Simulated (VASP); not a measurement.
# Y16C (a cell with a defect) in VASP: single point with PBE

Aim: the single point of Y16C (a cell with a defect) with PBE.

All numbers are computed with VASP 6.6.1; they aren't measurements. Logs are shortened: lines on timing, memory, paths and dates and some standing lists are left out, and cuts for length are marked.

## Step 1: The cell of the first run

The cell holds a defect, 17 atoms: a = 7.300 Å, b = 6.322 Å, c = 11.468 Å, α = 90.00°, β = 90.00°, γ = 90.00°.

## Step 2: Single point, PBE

INCAR reads:

```
PREC = Accurate
ENCUT = 520
EDIFF = 1E-6
ISMEAR = 0
SIGMA = 0.1
LREAL = Auto
LASPH = T
NELM = 60
ALGO = Normal
ISIF = 2
LWAVE = F
LCHARG = F
GGA = PE
NBANDS = 104
KPAR = 4
```

KPOINTS reads:

```
regular mesh
0
Gamma
  3 3 2
```

POSCAR reads:

```
Y16C
1.0
   -3.6500000000     -6.3219850000      0.0000000000
    5.4750000000     -3.1609930000      0.0000000000
    0.0000000000      0.0000000000     11.4683000000
Y C
16 1
Direct
    0.7504514803      0.4986223307     -0.0137908375
    0.5202938615      0.3250836677      0.2464541812
    0.7503895704      0.4997407864      0.5066056685
    0.4951018919      0.3339334357      0.7465142648
    0.5053938642     -0.0009913036     -0.0097422616
    0.2500869258      0.8616644824      0.2468546347
    0.5050715302     -0.0000471433      0.5028258974
    0.2504635337      0.8256057036      0.7463321125
    0.2504000299      0.4993078398      0.0244590689
   -0.0195635615      0.3253123870      0.2464892369
    0.2504473510      0.4996576618      0.4680610380
    0.0058062697      0.3339580798      0.7464488630
   -0.0046368960     -0.0008600615     -0.0097231031
    0.7500746969      0.8240656062      0.2467721887
   -0.0043912094     -0.0001376494      0.5028116364
    0.7504471113      0.8398796879      0.7465147362
    0.2504206501      0.5016125886      0.2451515752
```

Potentials or basis: VASP PAW PBE potentials, release 64 (Y_sv, C).

Run with:

```bash
$ cat potpaw_PBE.64/Y_sv/POTCAR potpaw_PBE.64/C/POTCAR > POTCAR
$ mpirun -np 4 vasp_std > vasp.out
```

OUTCAR:

```text
PREC = Accurate
   ENCUT = 520
   EDIFF = 1E-6
   ISMEAR = 0
   LREAL = Auto
   LASPH = T
   NELM = 60
   ISIF = 2
   GGA = PE

 ion  position               nearest neighbor table
   1  0.750  0.499  0.986-   4 3.48  12 3.48  16 3.49  10 3.60   2 3.60  14 3.63  13 3.63   5 3.63
                             5 3.63  13 3.63   9 3.68   9 3.68
   2  0.520  0.325  0.246-  17 2.26  10 3.36  11 3.40   9 3.40   6 3.53  14 3.57  14 3.58   7 3.59
                             5 3.59   1 3.60   3 3.60   6 3.92  10 3.94
   3  0.750  0.500  0.507-  12 3.48   4 3.48  16 3.49  10 3.60   2 3.60  14 3.62   7 3.63  15 3.63
                            15 3.63   7 3.63  11 3.68  11 3.68
   4  0.495  0.334  0.747-   1 3.48   3 3.48   7 3.50   5 3.51  12 3.57   8 3.58  16 3.64   8 3.68
                            16 3.70  12 3.73   9 3.80  11 3.81
   5  0.505  0.999  0.990-  16 3.47   4 3.51   8 3.53  13 3.58   6 3.59   2 3.59  14 3.61   1 3.63
                             1 3.63   9 3.69   9 3.69  13 3.72
   6  0.250  0.862  0.247-  17 2.28  11 3.42   9 3.43  10 3.53   2 3.53  15 3.58   7 3.58  13 3.59
                             5 3.59  14 3.66  14 3.66  10 3.92   2 3.92
   7  0.505  1.000  0.503-  16 3.47   4 3.50   8 3.53  15 3.58   6 3.58   2 3.59  14 3.61   3 3.63
                             3 3.63  11 3.69  11 3.69  15 3.72
   8  0.250  0.826  0.746-   7 3.53  15 3.53   5 3.53  13 3.54  12 3.58   4 3.58  16 3.65  16 3.65
                             4 3.68  12 3.68   9 3.80  11 3.80
   9  0.250  0.499  0.024-  17 2.53   2 3.40  10 3.40   6 3.43   1 3.68   1 3.68   5 3.69  13 3.69
                            13 3.69   5 3.69   8 3.80   4 3.80  12 3.80
  10  0.980  0.325  0.246-  17 2.26   2 3.36  11 3.40   9 3.40   6 3.53  14 3.57  14 3.59  15 3.59
                            13 3.59   1 3.60   3 3.60   6 3.92   2 3.94
  11  0.250  0.500  0.468-  17 2.56  10 3.40   2 3.40   6 3.42   3 3.68   3 3.68   7 3.69  15 3.69
                             7 3.69  15 3.69   8 3.80  12 3.81   4 3.81
  12  0.006  0.334  0.746-   1 3.48   3 3.48  15 3.50  13 3.51   4 3.57   8 3.58  16 3.64   8 3.68
                            16 3.70   4 3.73   9 3.80  11 3.81
  13  0.995  0.999  0.990-  16 3.47  12 3.51   8 3.54   5 3.58   6 3.59  10 3.59  14 3.62   1 3.63
                             1 3.63   9 3.69   9 3.69   5 3.72
  14  0.750  0.824  0.247-   2 3.57  10 3.57   2 3.58  10 3.59   7 3.61   5 3.61  15 3.62   3 3.62
                            13 3.62   1 3.63   6 3.66   6 3.66
  15  0.996  1.000  0.503-  16 3.47  12 3.50   8 3.53   7 3.58   6 3.58  10 3.59  14 3.62   3 3.63
                             3 3.63  11 3.69  11 3.69   7 3.72
  16  0.750  0.840  0.747-  13 3.47   5 3.47  15 3.47   7 3.47   3 3.49   1 3.49   4 3.64  12 3.64
                             8 3.65   8 3.65  12 3.70   4 3.70
  17  0.250  0.502  0.245-  10 2.26   2 2.26   6 2.28   9 2.53  11 2.56

  LATTYP: Found a simple orthorhombic cell.
 ALAT       =     6.3219855857
 B/A-ratio  =     1.1547004518
 C/A-ratio  =     1.8140345062

  Lattice vectors:

 A1 = (  -5.4750000000,   3.1609930000,   0.0000000000)
 A2 = (  -3.6500000000,  -6.3219850000,   0.0000000000)
 A3 = (   0.0000000000,   0.0000000000,  11.4683000000)

Analysis of symmetry for initial positions (statically):
=====================================================================
 Subroutine PRICEL returns:
 Original cell was already a primitive cell.

 Routine SETGRP: Setting up the symmetry group for a
 simple orthorhombic supercell.

 Subroutine GETGRP returns: Found  1 space group operations
 (whereof  1 operations were pure point group operations)
 out of a pool of  8 trial point group operations.

The static configuration has the point symmetry C_1 .

Analysis of symmetry for dynamics (positions and initial velocities):
=====================================================================
 Subroutine PRICEL returns:
 Original cell was already a primitive cell.

 Routine SETGRP: Setting up the symmetry group for a
 simple orthorhombic supercell.

 Subroutine GETGRP returns: Found  1 space group operations
 (whereof  1 operations were pure point group operations)
 out of a pool of  8 trial point group operations.

The dynamic configuration has the point symmetry C_1 .

 Subroutine INISYM returns: Found  1 space group operations
 (whereof  1 operations are pure point group operations),
 and found     1 'primitive' translations

----------------------------------------------------------------------------------------

                                     Primitive cell

  volume of cell :     529.2677

  direct lattice vectors                    reciprocal lattice vectors
    -3.650000000 -6.321985000  0.000000000    -0.068493159 -0.118633621  0.000000000
     5.475000000 -3.160993000  0.000000000     0.136986296 -0.079089080  0.000000000
     0.000000000  0.000000000 11.468300000     0.000000000  0.000000000  0.087196882

  length of vectors
[... 59 lines left out ...]
  Shift w.r.t. Gamma in fractional coordinates (k-lattice)
     0.000000000  0.000000000  0.000000000

 Subroutine IBZKPT returns following result:
 ===========================================

 Found     10 irreducible k-points:

 Following reciprocal coordinates:
            Coordinates               Weight
  0.000000  0.000000  0.000000      1.000000
  0.333333 -0.000000  0.000000      2.000000
 -0.000000  0.333333  0.000000      2.000000
  0.333333  0.333333  0.000000      2.000000
 -0.333333  0.333333  0.000000      2.000000
  0.000000  0.000000  0.500000      1.000000
  0.333333 -0.000000  0.500000      2.000000
 -0.000000  0.333333  0.500000      2.000000
  0.333333  0.333333  0.500000      2.000000
 -0.333333  0.333333  0.500000      2.000000
   k-points           NKPTS =     10   k-points in BZ     NKDIM =     10   number of bands    NBANDS=    104
   number of dos      NEDOS =    301   number of ions     NIONS =     17
   total plane-waves  NPLWV = 233280
   dimension x,y,z NGX =    54 NGY =   48 NGZ =   90
   dimension x,y,z NGXF=   108 NGYF=   96 NGZF=  180
   ions per type =              16   1
   NGX,Y,Z   is equivalent  to a cutoff of  12.30, 12.62, 13.05 a.u.
   NGXF,Y,Z  is equivalent  to a cutoff of  24.60, 25.24, 26.09 a.u.
 SYSTEM =  unknown system
   PREC   = accura    normal or accurate (medium, high low for compatibility)
   ISTART =      0    job   : 0-new  1-cont  2-samecut
   ICHARG =      2    charge: 1-file 2-atom 10-const
   ISPIN  =      1    spin polarized calculation?
   LNONCOLLINEAR =      F non collinear calculations
   LSORBIT =      F    spin-orbit coupling
   LASPH  =      T    aspherical Exc in radial PAW
   ENCUT  =  520.0 eV  38.22 Ry    6.18 a.u.  13.57 11.75 21.32*2*pi/ulx,y,z
   NELM   =     60;   NELMIN=  2; NELMDL= -5     # of ELM steps
   EDIFF  = 0.1E-05   stopping-criterion for ELM
   LREAL  =      T    real-space projection
   EDIFFG = 0.1E-04   stopping-criterion for IOM
   NSW    =      0    number of steps for IOM
   IBRION =     -1    ionic relax: 0-MD 1-quasi-New 2-CG
   NFREE  =      0    steps in history (QN), initial steepest desc. (CG)
   ISIF   =      2    stress and relaxation
   ISYM   =      2    0-nonsym 1-usesym 2-fastsym
   POTIM  = 0.5000    time-step for ionic-motion
   TEBEG  =    0.0;   TEEND  =   0.0 temperature during run
   PSTRESS=    0.0 pullay stress
   NELECT =     180.0000    total number of electrons
   NUPDOWN=      -1.0000    fix difference up-down
   EMIN   =  10.00;   EMAX   =-10.00  energy-range for DOS
   EFERMI =   0.00;   METHOD = LEGACY
   ISMEAR =     0;   SIGMA  =   0.10  broadening in eV -4-tet -1-fermi 0-gaus
   EFERMI_NEDOS =   21; number of points for ismear=-14 and -15
   IALGO  =     38    algorithm
   IMIX   =      4    mixing-type and parameters
     AMIX     =   0.40;   BMIX     =  1.00
     AMIX_MAG =   1.60;   BMIX_MAG =  1.00
  volume/ion in A,a.u.               =      31.13       210.10
  Fermi-wavevector in a.u.,A,eV,Ry     =   1.142722  2.159431 17.766668  1.305813
  Thomas-Fermi vector in A             =   2.279419
   LORBIT       =      0    0 simple, 1 ext, 2 COOP (PROOUT), +10 PAW based schemes
   GGA     = PE    functional components
   LHFCALC =     F    Hartree Fock is set to
   AEXX    =    0.0000 exact exchange contribution
   IVDW    =     0    specifies the selected vdW correction
   LEPSILON=     F    determine dielectric tensor
   LRPA    =     F    only Hartree local field effects (RPA)
 non-spin polarized calculation
 Gauss-broadening in eV      SIGMA  =   0.10
  energy-cutoff  :      520.00
  volume of cell :      529.27
 maximum number of plane-waves:     14281
 NGX is ok and might be reduce to    54

 number of electron     180.0000002 magnetization

 Free energy of the ion-electron system (eV)
  ---------------------------------------------------
  ext. energy  EPLUGINS =         0.00000000
  ---------------------------------------------------
  free energy    TOTEN  =      -111.89118997 eV

  energy without entropy =     -111.75219200  energy(sigma->0) =     -111.82169099

 E-fermi :   3.0370     XC(G=0):  -9.4677

 val. band max:        3.0328943997   @ k =   0.3333   0.3333   0.0000
 cond. band min:       3.0373402206   @ k =   0.0000   0.0000   0.5000
 fundamental gap:      0.0044458210
 Fermi energy:         3.0369970165

 k-point     1 :       0.0000    0.0000    0.0000
  band No.  band energies     occupation
      1     -39.7057      2.00000
      2     -39.6885      2.00000
      3     -39.6569      2.00000
      4     -39.6522      2.00000
      5     -39.6195      2.00000
      6     -39.6151      2.00000
[... 1039 lines left out ...]
    101       4.0506      0.00000
    102       4.0864      0.00000
 [bands above 102 left out]

------------------------ aborting loop because EDIFF is reached ----------------------------------------

  FORCE on cell =-STRESS in cart. coord.  units (eV):
  Direction    XX          YY          ZZ          XY          YZ          ZX
  --------------------------------------------------------------------------------------
  -------------------------------------------------------------------------------------
  Total        2.7095258      3.0971173     -1.9498701      0.3610969     -0.0025503     -0.0013850
  in kB        8.2021646      9.3754658     -5.9025664      1.0930975     -0.0077200     -0.0041926
  external PRESSURE =       3.8916880 kB  Pullay stress =       0.0000000 kB

 VOLUME and BASIS-vectors are now :
 -----------------------------------------------------------------------------
  energy-cutoff  :      520.00
  volume of cell :      529.27
      direct lattice vectors                 reciprocal lattice vectors
    -3.650000000 -6.321985000  0.000000000    -0.068493159 -0.118633621  0.000000000
     5.475000000 -3.160993000  0.000000000     0.136986296 -0.079089080  0.000000000
     0.000000000  0.000000000 11.468300000     0.000000000  0.000000000  0.087196882

 POSITION                                       TOTAL-FORCE (eV/Angst)
 -----------------------------------------------------------------------------------
     -0.00919     -6.32048     11.31014         0.003298     -0.001449      0.003630
     -0.11924     -4.31688      2.82641        -0.002519      0.004297     -0.000306
     -0.00284     -6.32363      5.80991        -0.002279      0.001163     -0.002510
      0.02116     -4.18559      8.56125        -0.004385     -0.001982     -0.001642
      3.62489     -6.35295     11.35657         0.006609     -0.001352      0.000103
      3.80480     -4.30476      2.83100         0.020292     -0.017008     -0.001625
[... 9 lines left out ...]
      1.85921     -7.39917      8.56125         0.003079     -0.000946     -0.000394
      1.83229     -3.16875      2.81147        -0.013786      0.005342      0.007025
 -----------------------------------------------------------------------------------
    total drift:                                0.000951      0.000929     -0.004079

  FREE ENERGIE OF THE ION-ELECTRON SYSTEM (eV)
  ---------------------------------------------------
  free  energy   TOTEN  =      -111.8911899700 eV

  energy  without entropy=     -111.7521920017  energy(sigma->0) =     -111.82169099
```

Run time: 4.8 min. Hardware: 4 MPI ranks of Intel Xeon 6975P-C (Granite Rapids), shared host; peak memory 0.73 GiB.

What came out:

```yaml
Free_energy: -111.8912 eV
Pressure: 0.4 GPa
Largest_force: 0.027 eV/Å
Band_gap_on_the_k_mesh: zero (bands 90 and 91 overlap by 0.19 eV)
```

Forces in eV/Å, atoms in the order of the input:
```
Y    0.003 -0.001  0.004
Y   -0.003  0.004  0.000
Y   -0.002  0.001 -0.003
Y   -0.004 -0.002 -0.002
Y    0.007 -0.001  0.000
Y    0.020 -0.017 -0.002
Y   -0.002 -0.001 -0.001
Y    0.004  0.000  0.003
Y   -0.002  0.000 -0.004
Y   -0.005  0.005  0.000
Y   -0.003  0.003  0.003
Y   -0.001  0.005 -0.001
Y    0.004 -0.003 -0.001
Y   -0.007  0.001 -0.001
Y    0.001  0.002 -0.002
Y    0.003 -0.001  0.000
C   -0.014  0.005  0.007
```

Levels at points of the mesh, in eV from the Fermi level:
| k point | band 86 | band 87 | band 88 | band 89 | band 90 | band 91 | band 92 | band 93 | band 94 | band 95 |
| --- | --- | --- | --- | --- | --- | --- | --- | --- | --- | --- |
| (0.00, 0.00, 0.00) | -0.39 | -0.33 | -0.11 | -0.07 | 0.01 | 0.10 | 0.15 | 0.15 | 0.17 | 0.37 |
| (0.00, 0.00, 0.50) | -0.25 | -0.24 | -0.23 | -0.23 | -0.10 | -0.03 | -0.01 | 0.00 | 0.08 | 0.28 |
